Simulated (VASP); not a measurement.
ScSb3S, 5 atoms in the cell. It takes space group R3 (No. 146, trigonal). Conventional cell: a = 7.372 Å, b = 7.372 Å, c = 9.676 Å, α = 90.00°, β = 90.00°, γ = 120.00°. Sc (site symmetry 3) has 6 Sb at 2.91 to 2.93 Å within 3.8 Å. Within 3.4 Å of Sb (site symmetry 1) lie 1 S at 2.56 Å and 2 Sc at 2.91 to 2.93 Å and 2 Sb at 3.24 Å. S (site symmetry 3) has 3 Sb at 2.56 Å within 3.4 Å. The cell was generated, and may not be a known phase.

```yaml
Program: VASP 6.6.1
Task: single point
Functional: PBE
Potentials_or_basis: VASP PAW PBE potentials, release 64 (Sc_sv, Sb, S)
Cutoff: 520 eV
k_mesh: 6 × 6 × 6
Occupations: gaussian, width 0.1 eV
Spin: no spin polarisation
Dipole_correction: no
Further_INCAR_settings: ALGO = Normal; EDIFF = 1e-06; NBANDS = 24
```

Potentials or basis: VASP PAW PBE potentials, release 64 (Sc_sv, Sb, S).

Command:

```bash
$ cat potpaw_PBE.64/Sc_sv/POTCAR potpaw_PBE.64/Sb/POTCAR potpaw_PBE.64/S/POTCAR > POTCAR
$ mpirun -np 1 vasp_std > vasp.out
```

Hardware: 1 thread of Intel(R) Xeon(R) Platinum 8259CL CPU @ 2.50GHz (Skylake/Cascade Lake), on a shared host.

**Question.** How long does it take, and how much memory?

**Answer.** It took 110 s on 1 thread of Intel(R) Xeon(R) Platinum 8259CL CPU @ 2.50GHz (Skylake/Cascade Lake), with other jobs on the host, peak memory 0.34 GiB. Counts: scf iterations 14, k points 40.
